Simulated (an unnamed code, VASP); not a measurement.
**Zn in VASP and in the unnamed code**

Contents of POSCAR:

```
Zn
1.0
   -1.5690370000      1.5690370000      1.5690370000
    1.5690370000     -1.5690370000      1.5690370000
    1.5690370000      1.5690370000     -1.5690370000
Zn
1
Direct
    0.0000000000      0.0000000000      0.0000000000
```

Contents of INCAR.step1:

```
SYSTEM = Zn
  PREC = Accurate
  ENCUT = 600
  EDIFF = 1E-5
  ISMEAR = -1
  SIGMA = 0.05
  LREAL = .FALSE.
  LASPH = .TRUE.
  NELM = 80
  ALGO = Normal
  LWAVE = .TRUE.
  LCHARG = .FALSE.
  GGA = PE
  NBANDS = 12
```

Contents of INCAR.step2:

```
SYSTEM = Zn
  PREC = Accurate
  ENCUT = 600
  EDIFF = 1E-6
  ISMEAR = -1
  SIGMA = 0.05
  LREAL = .FALSE.
  LASPH = .TRUE.
  NELM = 80
  ALGO = Normal
  ISIF = 3
  LWAVE = .FALSE.
  LCHARG = .FALSE.
  GGA = PE
  LHFCALC = .TRUE.
  AEXX = 0.25
  PRECFOCK = Normal
  IBRION = 2
  NSW = 60
  EDIFFG = -0.01
  ISTART = 1
```

The input KPOINTS:

```
Automatic mesh
0
G
  6 6 6
  0 0 0
```

Contents of input:

```
crystal:
  lattice:
    - [-1.569037, 1.569037, 1.569037]
    - [1.569037, -1.569037, 1.569037]
    - [1.569037, 1.569037, -1.569037]
  atoms:
    - { symbol: Zn, position: [0.0, 0.0, 0.0] }
hamiltonian:
  xc: pbe0
  pseudopotentials: { kind: paw }
kpoints:
  mp_grid: { grid: [6, 6, 6] }
scf:
  occupations: { method: fermi_dirac, width: 0.05 }
output:
  forces: true
  stress: true
  eigenvalues: true
relax:
  f_tol: 0.01
  max_steps: 40
  cell: { stress_tol: 0.05 }
```

Alike in both runs: task relaxation of cell and atoms; functional PBE0; k mesh 6 × 6 × 6; occupations fermi-dirac, width 0.05 eV; no spin polarisation.

```csv
,VASP,unnamed code
version,VASP 6.6.1,unnamed code
potentials or method,"VASP PAW PBE potentials, release 64 (Zn)",unnamed-code PAW
plane-wave cutoff (eV),600,420
valence electrons in the cell,12,12
```

The unnamed code gave:

* gap on the k mesh at the Fermi level, each at its own relaxed structure (eV): none
* relaxed volume (Å³/atom): 15.44
* relaxed length of the cell vector where the two differ most in proportion (Å): 2.717

Q: Which values does VASP return?

A: gap on the k mesh at the Fermi level, each at its own relaxed structure (eV): none; relaxed volume (Å³/atom): 15.42; relaxed length of the cell vector where the two differ most in proportion (Å): 2.716.

A gap of «none» marks a metal or a gap that the smearing closes.

The k mesh is coarse, so the values compare programs but aren't converged. Noted on the unnamed code's run: the plane-wave basis is chosen anew once the cell has moved, so the energies of steps on either side of that aren't comparable.

Time and hardware:

|  | VASP | unnamed code |
| --- | --- | --- |
| wall time | not given | 26 s |
| run on | 1 core | 2 threads |
| processor | Intel Xeon Platinum 8259CL (Skylake/Cascade Lake) | AMD EPYC 7R13 (Zen 3) |
| GPUs | none | 1 NVIDIA H100 GPU |
| launch command | `mpirun -np 1 vasp_std > vasp.out` | not recorded |

Each time is that of a single run on a shared host, so it is rough. The unnamed code's time covers its whole relaxation, of 3 steps. The unnamed code was a development build. These times show the scale of the cost.
